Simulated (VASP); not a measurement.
# SbC2 (P6_3/mmc) in VASP: further runs, part 2 of 2

VASP 6.6.1. The steps go on from the part before.

### 4 Relaxation of cell and atoms, PBE

Contents of INCAR:

```
SYSTEM = SbC2
PREC     = Accurate       ! precision mode
ENCUT    = 600            ! plane-wave cutoff, eV
EDIFF    = 1E-6           ! SCF threshold, eV
ISMEAR   = 0              ! smearing method
SIGMA    = 0.1            ! smearing width, eV
LREAL    = .FALSE.        ! projectors in reciprocal space
LASPH    = .TRUE.         ! aspherical terms in the spheres
NELM     = 60             ! most SCF steps
ALGO     = Normal         ! electronic algorithm
ISIF     = 3              ! what is computed and relaxed
LWAVE    = .FALSE.        ! write WAVECAR
LCHARG   = .FALSE.        ! write CHGCAR
GGA      = PE             ! functional
IBRION   = 2              ! ionic algorithm
NSW      = 90             ! ionic steps
EDIFFG   = -0.04          ! ionic threshold
```

Contents of KPOINTS:

```
Automatic mesh
0
G
  6 6 2
  0 0 0
```

Contents of POSCAR:

```
SbC2
1.0
    3.2316632100      0.0000000000      0.0000000000
   -1.6158316000      2.7987024400      0.0000000000
    0.0000000000      0.0000000000      8.2257886500
Sb C
2 4
Direct
    0.0000000000      0.0000000000      0.5000000000
    0.0000000000      0.0000000000      0.0000000000
    0.6666666700      0.3333333300      0.3797952800
    0.3333333300      0.6666666700      0.6202047200
    0.3333333300      0.6666666700      0.8797952800
    0.6666666700      0.3333333300      0.1202047200
```

Potentials or basis: VASP PAW PBE potentials, release 64 (Sb, C).

Started as:

```sh
$ cat potpaw_PBE.64/Sb/POTCAR potpaw_PBE.64/C/POTCAR > POTCAR
$ mpirun -np 1 vasp_std > vasp.out
```

OUTCAR:

```text
SYSTEM = SbC2
   PREC = Accurate
   ENCUT = 600
   EDIFF = 1E-6
   ISMEAR = 0
   LREAL = .FALSE.
   LASPH = .TRUE.
   NELM = 60
   ISIF = 3
   GGA = PE
   IBRION = 2
   NSW = 90
   EDIFFG = -0.04

 ion  position               nearest neighbor table
   1  0.000  0.000  0.500-   3 2.11   4 2.11   3 2.11   4 2.11   3 2.11   4 2.11
   2  0.000  0.000  0.000-   5 2.11   6 2.11   6 2.11   5 2.11   6 2.11   5 2.11
   3  0.667  0.333  0.380-   1 2.11   1 2.11   1 2.11
   4  0.333  0.667  0.620-   1 2.11   1 2.11   1 2.11
   5  0.333  0.667  0.880-   2 2.11   2 2.11   2 2.11
   6  0.667  0.333  0.120-   2 2.11   2 2.11   2 2.11

  LATTYP: Found a hexagonal cell.
 ALAT       =     3.2316632100
 C/A-ratio  =     2.5453731145

  Lattice vectors:

 A1 = (   3.2316632100,   0.0000000000,   0.0000000000)
[... 186 lines left out ...]
  Total       20.0990922     20.0990923     -1.5849852      0.0000000      0.0000000      0.0000000
  in kB      432.8392717    432.8392728    -34.1330756      0.0000008      0.0000000      0.0000000
  external PRESSURE =     277.1818230 kB  Pullay stress =       0.0000000 kB
[... 666 lines left out ...]
      4      -0.3708      2.00000
      5       0.2304      2.00000
      6       0.2304      2.00000
[... 9 lines left out ...]
     16      13.5270      0.00000
     17      14.6203      0.00000

[... ionic steps 4 to 18 ...]

--------------------------------------- Ionic step       19  -------------------------------------------

 number of electron      25.9999999 magnetization

------------------------ aborting loop because EDIFF is reached ----------------------------------------
[... 75 lines left out ...]
--------------------------------------- Ionic step       21  -------------------------------------------

 number of electron      26.0000000 magnetization

 Free energy of the ion-electron system (eV)
  ---------------------------------------------------
  ext. energy  EPLUGINS =         0.00000000
  ---------------------------------------------------
  free energy    TOTEN  =       -37.64544220 eV

  energy without entropy =      -37.64090311  energy(sigma->0) =      -37.64317266

 E-fermi :   8.2536     XC(G=0): -10.7909

 val. band max:        8.1076355631   @ k =   0.3333   0.1667   0.5000
 cond. band min:       8.3876277488   @ k =   0.5000  -0.0000   0.5000
 fundamental gap:      0.2799921857
 Fermi energy:         8.2536354628
[... 311 lines left out ...]
  FREE ENERGIE OF THE ION-ELECTRON SYSTEM (eV)
  ---------------------------------------------------
  free  energy   TOTEN  =       -37.6454422001 eV

  energy  without entropy=      -37.6409031119  energy(sigma->0) =      -37.64317266

 reached required accuracy - stopping structural energy minimisation
```

OSZICAR:

```text
N       E                     dE             d eps       ncg     rms          rms(c)
DAV:   1     0.163438719588E+03    0.16344E+03   -0.12291E+04   476   0.150E+03
DAV:   2    -0.213445169345E+02   -0.18478E+03   -0.18300E+03   656   0.259E+02
DAV:   3    -0.331266794201E+02   -0.11782E+02   -0.11644E+02   612   0.738E+01
[... 207 lines left out ...]
DAV:   2    -0.376455719003E+02    0.41811E-03   -0.12399E-03   570   0.240E-01    0.615E-02
DAV:   3    -0.376454642175E+02    0.10768E-03   -0.29661E-04   546   0.109E-01    0.170E-02
DAV:   4    -0.376454452327E+02    0.18985E-04   -0.33118E-05   607   0.346E-02    0.620E-03
DAV:   5    -0.376454424366E+02    0.27960E-05   -0.47335E-06   502   0.130E-02    0.417E-03
DAV:   6    -0.376454422001E+02    0.23651E-06   -0.19486E-07   242   0.322E-03
  21 F= -.37645442E+02 E0= -.37643173E+02  d E =-.619535E-03
```

It took 3.8 min on 1 thread of Intel Xeon 6975P-C (Granite Rapids), shared host; peak memory 0.25 GiB.

What came out:

```
Free energy                           : -37.6454 eV
Relaxed volume                        : 13.55 Å³/atom
Relaxed cell                          : a = 3.443 Å, b = 3.443 Å, c = 7.917 Å, α = 90.00°, β = 90.00°, γ = 120.00°
Space group after relaxing (to 0.1 Å) : P6_3/mmc (No. 194)
Pressure after relaxing               : 0.1 GPa
Largest force after relaxing          : 0.004 eV/Å
Band gap on the k mesh                : zero (bands 13 and 14 overlap by 2.48 eV)
```

Forces on the atoms (eV/Å):
```
Sb   0.000  0.000  0.000
Sb   0.000  0.000  0.000
C    0.000  0.000 -0.004
C    0.000  0.000  0.004
C    0.000  0.000 -0.004
C    0.000  0.000  0.004
```

Stress tensor (GPa, compression positive):
```
 0.20  0.00  0.00
 0.00  0.20  0.00
 0.00  0.00 -0.11
```

Final structure:
```
Sb C
1.0
     3.44349    0.00000    0.00000
    -1.72175    2.98215    0.00000
     0.00000    0.00000    7.91698
Sb C
2 4
Direct
  0.00000 0.00000 0.50000
  0.00000 0.00000 0.00000
  0.66667 0.33333 0.33547
  0.33333 0.66667 0.66453
  0.33333 0.66667 0.83547
  0.66667 0.33333 0.16453
```

Levels at points of the mesh, in eV from the Fermi level:
```csv
k point,band 10,band 11,band 12,band 13,band 14,band 15
"(0.00, 0.00, 0.00)",-2.98,0.73,0.75,0.75,1.58,1.63
"(0.50, 0.00, 0.00)",-3.66,-3.24,-2.79,-1.95,-0.76,2.66
"(0.00, 0.00, 0.50)",-3.15,1.23,1.23,1.23,1.23,1.38
"(0.50, 0.00, 0.50)",-4.38,-3.25,-3.25,0.13,0.13,1.15
```

Caveat: the k points lie up to 0.40 Å⁻¹ apart in the final cell, too coarse for converged energies and pressures of a metal; spin-orbit coupling is left out, which moves the levels of the heavy elements.

### 5 Single point, PBE

This run uses another cell than the first one, of 13.12 Å³/atom.

Contents of INCAR:

```
SYSTEM = SbC2
PREC = Accurate
ENCUT = 520
EDIFF = 1E-7
ISMEAR = 0
SIGMA = 0.1
LREAL = .False.
LASPH = .True.
NELM = 80
ALGO = Normal
ISIF = 2
LWAVE = .False.
LCHARG = .False.
GGA = PE
NBANDS = 22
```

Contents of KPOINTS:

```
Automatic mesh
0
Gamma
  12 12 6
  0 0 0
```

Contents of POSCAR:

```
SbC2
1.0
    3.4125457654      0.0000000000      0.0000000000
   -1.7062728827      2.9553513244      0.0000000000
    0.0000000000      0.0000000000      7.8063053669
Sb C
2 4
Direct
    0.0000000000      0.0000000000      0.5000000000
    0.0000000000      0.0000000000      0.0000000000
    0.6666666667      0.3333333333      0.3384750333
    0.3333333333      0.6666666667      0.6615249667
    0.3333333333      0.6666666667      0.8384750333
    0.6666666667      0.3333333333      0.1615249667
```

Started as:

```sh
$ cat potpaw_PBE.64/Sb/POTCAR potpaw_PBE.64/C/POTCAR > POTCAR
$ mpirun -np 1 vasp_std > vasp.out
```

Run time: 71 s. Hardware: 1 thread of Intel Xeon 6975P-C (Granite Rapids), shared host; peak memory 0.27 GiB.

Results (log left out):

- Free energy: -37.7486 eV
- Pressure: 0.1 GPa
- Largest force: 0.050 eV/Å
- Band gap on the k mesh: zero (bands 13 and 14 overlap by 2.70 eV)

Forces on the atoms (eV/Å):
```
Sb   0.000  0.000  0.000
Sb   0.000  0.000  0.000
C    0.000  0.000  0.050
C    0.000  0.000 -0.050
C    0.000  0.000  0.050
C    0.000  0.000 -0.050
```

Stress tensor (GPa, compression positive):
```
-0.07  0.00  0.00
 0.00 -0.07  0.00
 0.00  0.00  0.38
```

Levels at points of the mesh, in eV from the Fermi level:
```tsv
k point	band 9	band 10	band 11	band 12	band 13	band 14	band 15	band 16	band 17	band 18
(0.00, 0.00, 0.00)	-2.97	-2.97	0.58	0.58	1.19	1.49	1.79	1.79	1.80	3.73
(0.50, 0.00, 0.00)	-5.06	-3.60	-3.20	-2.93	-2.20	-0.55	2.47	3.26	3.73	4.73
(0.00, 0.00, 0.50)	-3.15	-3.15	1.06	1.06	1.06	1.06	1.55	1.55	2.58	2.58
(0.50, 0.00, 0.50)	-4.49	-4.49	-3.22	-3.22	0.04	0.04	1.27	1.27	3.90	3.90
```

Caveat: spin-orbit coupling is left out, which moves the levels of the heavy elements.

### 6 Relaxation of cell and atoms, PBE

This run uses another cell than the first one, of 13.59 Å³/atom.

Contents of INCAR:

```
PREC = Accurate
ENCUT = 600
EDIFF = 1E-6
ISMEAR = 0
SIGMA = 0.1
LREAL = F
LASPH = T
NELM = 60
ALGO = Normal
ISIF = 3
LWAVE = F
LCHARG = F
GGA = PE
IBRION = 2
NSW = 100
EDIFFG = -0.01
```

Contents of KPOINTS:

```
Automatic mesh
0
Gamma
  12 12 6
```

Contents of POSCAR:

```
SbC2
1.0
    3.4493420558      0.0000000000      0.0000000000
   -1.7246710279      2.9872178467      0.0000000000
    0.0000000000      0.0000000000      7.9149320449
Sb C
2 4
Direct
    0.0000000000      0.0000000000      0.5000000000
    0.0000000000      0.0000000000      0.0000000000
    0.6666666667      0.3333333333      0.3353530478
    0.3333333333      0.6666666667      0.6646469522
    0.3333333333      0.6666666667      0.8353530478
    0.6666666667      0.3333333333      0.1646469522
```

Potentials or basis: VASP PAW PBE potentials, release 64 (Sb, C).

Started as:

```sh
$ cat potpaw_PBE.64/Sb/POTCAR potpaw_PBE.64/C/POTCAR > POTCAR
$ mpirun -np 1 vasp_std > vasp.out
```

It took 4.3 min on 1 thread of Intel Xeon 6975P-C (Granite Rapids), shared host; peak memory 0.3 GiB.

The run converged. Its results:

```yaml
Free_energy: -37.7559 eV
Relaxed_volume: 13.09 Å³/atom
Relaxed_cell: a = 3.409 Å, b = 3.409 Å, c = 7.805 Å, α = 90.00°, β = 90.00°, γ = 120.00°
Space_group_after_relaxing_to_0.1_Å: P6_3/mmc (No. 194)
Energy_gained_by_relaxing: 6.2 meV/atom
Ionic_steps: 9
Pressure_after_relaxing: 0.0 GPa
Largest_force_after_relaxing: 0.004 eV/Å
Band_gap_on_the_k_mesh: zero (bands 13 and 14 overlap by 2.70 eV)
```

Forces on the atoms (eV/Å):
```
Sb   0.000  0.000  0.000
Sb   0.000  0.000  0.000
C    0.000  0.000  0.004
C    0.000  0.000 -0.004
C    0.000  0.000  0.004
C    0.000  0.000 -0.004
```

The path:
```csv
step,energy change (eV),largest force (eV/Å),pressure (GPa),volume (Å³)
1,0.0000,0.5678,-0.52,81.55
2,0.0090,0.7658,-4.78,81.04
3,-0.0129,0.0600,-2.48,81.34
4,-0.0346,0.0287,-0.95,79.44
5,-0.0362,0.0440,-0.36,78.85
6,-0.0371,0.0369,0.04,78.63
7,-0.0371,0.0572,0.13,78.57
8,-0.0368,0.0820,-0.31,78.53
9,-0.0373,0.0044,-0.03,78.56
```

Final structure:
```yaml
crystal:
  lattice:
    - [3.40912, 0.00000, 0.00000]
    - [-1.70456, 2.95238, 0.00000]
    - [0.00000, 0.00000, 7.80505]
  atoms:
    - { symbol: Sb, position: [0.00000, 0.00000, 0.50000] }
    - { symbol: Sb, position: [0.00000, 0.00000, 0.00000] }
    - { symbol: C, position: [0.66667, 0.33333, 0.33862] }
    - { symbol: C, position: [0.33333, 0.66667, 0.66138] }
    - { symbol: C, position: [0.33333, 0.66667, 0.83862] }
    - { symbol: C, position: [0.66667, 0.33333, 0.16138] }
```

Levels at points of the mesh, in eV from the Fermi level:
```csv
k point,band 11,band 12,band 13,band 14,band 15,band 16
"(0.00, 0.00, 0.00)",0.57,0.57,1.22,1.50,1.77,1.77
"(0.50, 0.00, 0.00)",-3.19,-2.95,-2.21,-0.53,2.46,3.27
"(0.00, 0.00, 0.50)",1.05,1.05,1.05,1.05,1.56,1.56
"(0.50, 0.00, 0.50)",-3.23,-3.23,0.04,0.04,1.28,1.28
```

Caveat: spin-orbit coupling is left out, which moves the levels of the heavy elements.

### 7 Overview

| task | cell | k mesh | cutoff (eV) | gap on the mesh (eV) | pressure (GPa) | relaxed volume (Å³/atom) | largest force (eV/Å) |
| --- | --- | --- | --- | --- | --- | --- | --- |
| single point | a = 3.232, b = 3.232, c = 8.226 Å, angles 90.0, 90.0, 120.0°, 6 atoms, atomic positions A | 6 × 6 × 2 | 520 | none | 27.8 | - | 5.83 |
| single point | a = 3.449, b = 3.449, c = 7.915 Å, angles 90.0, 90.0, 120.0°, 6 atoms, atomic positions B | 6 × 6 × 2 | 520 | none | 0.0 | - | 0.08 |
| relaxation of cell and atoms | relaxed from a = 3.232, b = 3.232, c = 8.226 Å, angles 90.0, 90.0, 120.0°, 6 atoms, atomic positions A | 6 × 6 × 2 | 600 | none | 0.1 | 13.55 | - |
| single point | a = 3.413, b = 3.413, c = 7.806 Å, angles 90.0, 90.0, 120.0°, 6 atoms, atomic positions C | 12 × 12 × 6 | 520 | none | 0.1 | - | 0.05 |
| relaxation of cell and atoms | relaxed from a = 3.449, b = 3.449, c = 7.915 Å, angles 90.0, 90.0, 120.0°, 6 atoms, atomic positions B | 12 × 12 × 6 | 600 | none | 0.0 | 13.09 | - |

Alike in all rows: level PBE; potentials or basis VASP PAW PBE potentials, release 64 (Sb, C); no spin polarisation; smearing gaussian 0.1 eV.

Caveats: some runs use coarse meshes; spin-orbit coupling is left out, which moves the levels of the heavy elements; forces of over 1 eV/Å act on the atoms, so gaps and moduli don't describe the material at rest (at least some runs).

Total energies depend on the potentials used, so only differences within one code and one set of settings carry meaning.

The gap in the log of VASP goes by the Fermi energy; the results here count the filled bands.